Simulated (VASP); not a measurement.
# Sn3Se in VASP: notebook

The runs below take Sn3Se through single point, with PBE-based global hybrid with 35 % exact exchange, PBE, PBEsol.

All numbers are computed with VASP 6.6.1; they aren't measurements. Logs are shortened: lines on timing, memory, paths and dates and some standing lists are left out, and cuts for length are marked.

## (1) The cell of the first run

The structure is cubic, space group Pm-3m (No. 221). Conventional cell: a = 4.742 Å, b = 4.742 Å, c = 4.742 Å, α = 90.00°, β = 90.00°, γ = 90.00°. Sn (site symmetry 4/mmm) has 8 Sn at 3.35 Å and 4 Se at 3.35 Å within 4.4 Å. Within 4.4 Å of Se (site symmetry m-3m) lie 12 Sn at 3.35 Å.

## (2) Single point, PBE-based global hybrid with 35 % exact exchange

Contents of POSCAR:

```
Sn3Se
1.0
    4.7418790000      0.0000000000      0.0000000000
    0.0000000000      4.7418790000      0.0000000000
    0.0000000000      0.0000000000      4.7418790000
Sn Se
3 1
Direct
    0.5000000000      0.5000000000      0.0000000000
    0.5000000000      0.0000000000      0.5000000000
    0.0000000000      0.5000000000      0.5000000000
    0.0000000000      0.0000000000      0.0000000000
```

Contents of INCAR.step1:

```
SYSTEM = Sn3Se
PREC = Accurate
ENCUT = 520
EDIFF = 1E-5
ISMEAR = -1
SIGMA = 0.05
LREAL = .False.
LASPH = .True.
NELM = 80
ALGO = Normal
ISIF = 2
LWAVE = .True.
LCHARG = .False.
GGA = PE
NBANDS = 32
```

Contents of INCAR.step2:

```
SYSTEM = Sn3Se
PREC = Accurate
ENCUT = 520
EDIFF = 1E-6
ISMEAR = -1
SIGMA = 0.05
LREAL = .False.
LASPH = .True.
NELM = 80
ALGO = Normal
ISIF = 2
LWAVE = .False.
LCHARG = .False.
GGA = PE
LHFCALC = .True.
AEXX = 0.35
PRECFOCK = Normal
ISTART = 1
NBANDS = 32
```

Contents of KPOINTS:

```
Automatic mesh
0
Gamma
  3 3 3
  0 0 0
```

Potentials or basis: VASP PAW PBE potentials, release 64 (Sn_d, Se).

Launch:

```
$ cat potpaw_PBE.64/Sn_d/POTCAR potpaw_PBE.64/Se/POTCAR > POTCAR
$ cp INCAR.step1 INCAR
$ mpirun -np 1 vasp_std > vasp.out
$ cp INCAR.step2 INCAR
$ mpirun -np 1 vasp_std > vasp.out
```

OUTCAR:

```text
SYSTEM = Sn3Se
   PREC = Accurate
   ENCUT = 520
   EDIFF = 1E-6
   ISMEAR = -1
   LREAL = .False.
   LASPH = .True.
   NELM = 80
   ISIF = 2
   GGA = PE
   LHFCALC = .True.
   AEXX = 0.35
   PRECFOCK = Normal
   ISTART = 1

 ion  position               nearest neighbor table
   1  0.500  0.500  0.000-   2 3.35   3 3.35   2 3.35   3 3.35   2 3.35   2 3.35   3 3.35   3 3.35

   2  0.500  0.000  0.500-   1 3.35   3 3.35   1 3.35   1 3.35   3 3.35   1 3.35   3 3.35   3 3.35

   3  0.000  0.500  0.500-   1 3.35   2 3.35   1 3.35   2 3.35   1 3.35   2 3.35   1 3.35   2 3.35

   4  0.000  0.000  0.000-

  LATTYP: Found a simple cubic cell.
 ALAT       =     4.7418790000

  Lattice vectors:

 A1 = (   4.7418790000,   0.0000000000,   0.0000000000)
 A2 = (   0.0000000000,   4.7418790000,   0.0000000000)
 A3 = (   0.0000000000,   0.0000000000,   4.7418790000)

Analysis of symmetry for initial positions (statically):
=====================================================================
 Subroutine PRICEL returns:
 Original cell was already a primitive cell.

 Routine SETGRP: Setting up the symmetry group for a
 simple cubic supercell.

 Subroutine GETGRP returns: Found 48 space group operations
 (whereof 48 operations were pure point group operations)
 out of a pool of 48 trial point group operations.

The static configuration has the point symmetry O_h .

Analysis of symmetry for dynamics (positions and initial velocities):
=====================================================================
 Subroutine PRICEL returns:
 Original cell was already a primitive cell.

 Routine SETGRP: Setting up the symmetry group for a
 simple cubic supercell.

 Subroutine GETGRP returns: Found 48 space group operations
 (whereof 48 operations were pure point group operations)
 out of a pool of 48 trial point group operations.

The dynamic configuration has the point symmetry O_h .

 Subroutine INISYM returns: Found 48 space group operations
 (whereof 48 operations are pure point group operations),
 and found     1 'primitive' translations

----------------------------------------------------------------------------------------

                                     Primitive cell

  volume of cell :     106.6231

  direct lattice vectors                    reciprocal lattice vectors
     4.741879000  0.000000000  0.000000000     0.210886866  0.000000000  0.000000000
     0.000000000  4.741879000  0.000000000     0.000000000  0.210886866  0.000000000
     0.000000000  0.000000000  4.741879000     0.000000000  0.000000000  0.210886866

  length of vectors
     4.741879000  4.741879000  4.741879000     0.210886866  0.210886866  0.210886866

  position of ions in fractional coordinates (direct lattice)
     0.500000000  0.500000000  0.000000000
     0.500000000  0.000000000  0.500000000
     0.000000000  0.500000000  0.500000000
     0.000000000  0.000000000  0.000000000

  ion indices of the primitive-cell ions
   primitive index   ion index
                 1           1
                 2           2
                 3           3
                 4           4

----------------------------------------------------------------------------------------

 KPOINTS: Automatic mesh

Automatic generation of k-mesh.
 Grid dimensions read from file:
 generate k-points for:    3    3    3

 Generating k-lattice:

  Cartesian coordinates                     Fractional coordinates (reciprocal lattice)
     0.070295622  0.000000000  0.000000000     0.333333333  0.000000000  0.000000000
     0.000000000  0.070295622  0.000000000     0.000000000  0.333333333  0.000000000
     0.000000000  0.000000000  0.070295622     0.000000000  0.000000000  0.333333333

  Length of vectors
     0.070295622  0.070295622  0.070295622

  Shift w.r.t. Gamma in fractional coordinates (k-lattice)
     0.000000000  0.000000000  0.000000000

 Subroutine IBZKPT returns following result:
 ===========================================

 Found      4 irreducible k-points:

 Following reciprocal coordinates:
            Coordinates               Weight
  0.000000  0.000000  0.000000      1.000000
  0.333333  0.000000  0.000000      6.000000
  0.333333  0.333333  0.000000     12.000000
  0.333333  0.333333  0.333333      8.000000
   k-points           NKPTS =      4   k-points in BZ     NKDIM =     27   number of bands    NBANDS=     32
   number of dos      NEDOS =    301   number of ions     NIONS =      4
   total plane-waves  NPLWV =  46656
   dimension x,y,z NGX =    36 NGY =   36 NGZ =   36
   dimension x,y,z NGXF=    72 NGYF=   72 NGZF=   72
   ions per type =               3   1
   NGX,Y,Z   is equivalent  to a cutoff of  12.62, 12.62, 12.62 a.u.
   NGXF,Y,Z  is equivalent  to a cutoff of  25.24, 25.24, 25.24 a.u.
 SYSTEM =  Sn3Se
   PREC   = accura    normal or accurate (medium, high low for compatibility)
   ISTART =      1    job   : 0-new  1-cont  2-samecut
   ICHARG =      0    charge: 1-file 2-atom 10-const
   ISPIN  =      1    spin polarized calculation?
   LNONCOLLINEAR =      F non collinear calculations
   LSORBIT =      F    spin-orbit coupling
   LASPH  =      T    aspherical Exc in radial PAW
   ENCUT  =  520.0 eV  38.22 Ry    6.18 a.u.   8.82  8.82  8.82*2*pi/ulx,y,z
   NELM   =     80;   NELMIN=  2; NELMDL=  0     # of ELM steps
   EDIFF  = 0.1E-05   stopping-criterion for ELM
   LREAL  =      F    real-space projection
   EDIFFG = 0.1E-04   stopping-criterion for IOM
   NSW    =      0    number of steps for IOM
   IBRION =     -1    ionic relax: 0-MD 1-quasi-New 2-CG
   NFREE  =      0    steps in history (QN), initial steepest desc. (CG)
   ISIF   =      2    stress and relaxation
   ISYM   =      3    0-nonsym 1-usesym 2-fastsym
   POTIM  = 0.5000    time-step for ionic-motion
   TEBEG  =    0.0;   TEEND  =   0.0 temperature during run
   PSTRESS=    0.0 pullay stress
   NELECT =      48.0000    total number of electrons
   NUPDOWN=      -1.0000    fix difference up-down
   EMIN   =  10.00;   EMAX   =-10.00  energy-range for DOS
   EFERMI =   0.00;   METHOD = LEGACY
   ISMEAR =    -1;   SIGMA  =   0.05  broadening in eV -4-tet -1-fermi 0-gaus
   EFERMI_NEDOS =   21; number of points for ismear=-14 and -15
   IALGO  =     38    algorithm
   IMIX   =      1    mixing-type and parameters
     AMIX     =   0.40;   BMIX     =  1.00
     AMIX_MAG =   1.60;   BMIX_MAG =  1.00
  volume/ion in A,a.u.               =      26.66       179.88
  Fermi-wavevector in a.u.,A,eV,Ry     =   1.254695  2.371029 21.419096  1.574259
  Thomas-Fermi vector in A             =   2.388487
   LORBIT       =      0    0 simple, 1 ext, 2 COOP (PROOUT), +10 PAW based schemes
   GGA     = PE    functional components
   LHFCALC =     T    Hartree Fock is set to
   PRECFOCK=normal    Normal, Fast or Accurate (Low or Medium for compatibility)
   ENCUT4O =  -1.0   cutoff for four orbital integrals eV
   NKREDX  =     1    reduce k-point grid by
   NKREDY  =     1    reduce k-point grid by
   NKREDZ  =     1    reduce k-point grid by
   AEXX    =    0.3500 exact exchange contribution
   HFSCREEN=    0.0000 screening length (either q_TF or 0.3 A-1)
   HFSCREENC=   0.0000 screening length for correlation (either q_TF or 0.3 A-1)
   ENCUTFOCK=  -1.0 apply spherical cutoff to Coloumb kernel
   IVDW    =     0    specifies the selected vdW correction
   LEPSILON=     F    determine dielectric tensor
   LRPA    =     F    only Hartree local field effects (RPA)
 non-spin polarized calculation
  energy-cutoff  :      520.00
  volume of cell :      106.62
 maximum number of plane-waves:      2897
 NGX is ok and might be reduce to    36
  NGX = 28; NGY = 28; NGZ = 28

 number of electron      47.9999994 magnetization

 Free energy of the ion-electron system (eV)
  ---------------------------------------------------
  ext. energy  EPLUGINS =         0.00000000
  ---------------------------------------------------
  free energy    TOTEN  =       -21.20966188 eV

  energy without entropy =      -21.19849625  energy(sigma->0) =      -21.20407906

 E-fermi :   7.0177     XC(G=0):  -7.1826

 val. band max:        6.9204338437   @ k =   0.3333   0.3333   0.3333
 cond. band min:       7.8380939668   @ k =   0.3333   0.0000   0.0000
 fundamental gap:      0.9176601230
 Fermi energy:         7.0177324462

 k-point     1 :       0.0000    0.0000    0.0000
  band No.  band energies     occupation
      1     -18.6130      2.00000
      2     -18.6130      2.00000
      3     -18.6130      2.00000
      4     -18.6081      2.00000
      5     -18.6081      2.00000
      6     -18.5463      2.00000
[... 24 lines left out ...]
     31      13.7570      0.00000
     32      13.8789      0.00000

 k-point     2 :       0.3333    0.0000    0.0000
  band No.  band energies     occupation
      1     -18.6056      2.00000
      2     -18.5996      2.00000
      3     -18.5784      2.00000
      4     -18.5731      2.00000
      5     -18.5731      2.00000
      6     -18.5452      2.00000
[... 24 lines left out ...]
     31      13.1102      0.00000
     32      14.4092      0.00000

 k-point     3 :       0.3333    0.3333    0.0000
  band No.  band energies     occupation
      1     -18.5941      2.00000
      2     -18.5910      2.00000
      3     -18.5819      2.00000
      4     -18.5577      2.00000
      5     -18.5448      2.00000
      6     -18.5414      2.00000
[... 24 lines left out ...]
     31      14.7942      0.00000
     32      14.9040      0.00000

 k-point     4 :       0.3333    0.3333    0.3333
  band No.  band energies     occupation
      1     -18.6063      2.00000
      2     -18.5964      2.00000
      3     -18.5964      2.00000
      4     -18.5593      2.00000
      5     -18.5468      2.00000
      6     -18.5321      2.00000
[... 24 lines left out ...]
     31      14.2563      0.00000
     32      15.4437      0.00000

------------------------ aborting loop because EDIFF is reached ----------------------------------------

  FORCE on cell =-STRESS in cart. coord.  units (eV):
  Direction    XX          YY          ZZ          XY          YZ          ZX
  --------------------------------------------------------------------------------------
  -------------------------------------------------------------------------------------
  Total       -1.8246446     -1.8246446     -1.8246446      0.0000000     -0.0000000     -0.0000000
  in kB      -27.4181075    -27.4181075    -27.4181075      0.0000000     -0.0000000     -0.0000000
  external PRESSURE =     -27.4181075 kB  Pullay stress =       0.0000000 kB

 VOLUME and BASIS-vectors are now :
 -----------------------------------------------------------------------------
  energy-cutoff  :      520.00
  volume of cell :      106.62
      direct lattice vectors                 reciprocal lattice vectors
     4.741879000  0.000000000  0.000000000     0.210886866  0.000000000  0.000000000
     0.000000000  4.741879000  0.000000000     0.000000000  0.210886866  0.000000000
     0.000000000  0.000000000  4.741879000     0.000000000  0.000000000  0.210886866

 POSITION                                       TOTAL-FORCE (eV/Angst)
 -----------------------------------------------------------------------------------
      2.37094      2.37094      0.00000         0.000000      0.000000      0.000000
      2.37094      0.00000      2.37094         0.000000      0.000000      0.000000
      0.00000      2.37094      2.37094         0.000000      0.000000      0.000000
      0.00000      0.00000      0.00000         0.000000      0.000000      0.000000
 -----------------------------------------------------------------------------------
    total drift:                               -0.000008     -0.000015     -0.000013

  FREE ENERGIE OF THE ION-ELECTRON SYSTEM (eV)
  ---------------------------------------------------
  free  energy   TOTEN  =       -21.2096618752 eV

  energy  without entropy=      -21.1984962506  energy(sigma->0) =      -21.20407906
```

It took 11 min on 1 thread of Intel Xeon Platinum 8488C (Sapphire Rapids), shared host; peak memory 0.23 GiB.

Results:

- Free energy: -21.2097 eV
- Pressure: -2.7 GPa
- Band gap on the k mesh: zero (bands 24 and 25 overlap by 0.45 eV)

Caveat: the k points lie up to 0.44 Å⁻¹ apart; the PAW data sets were made with another functional, which shifts forces and pressure a little; spin-orbit coupling is left out, which moves the levels of the heavy elements.

(Part 1 of 3 ends here.)
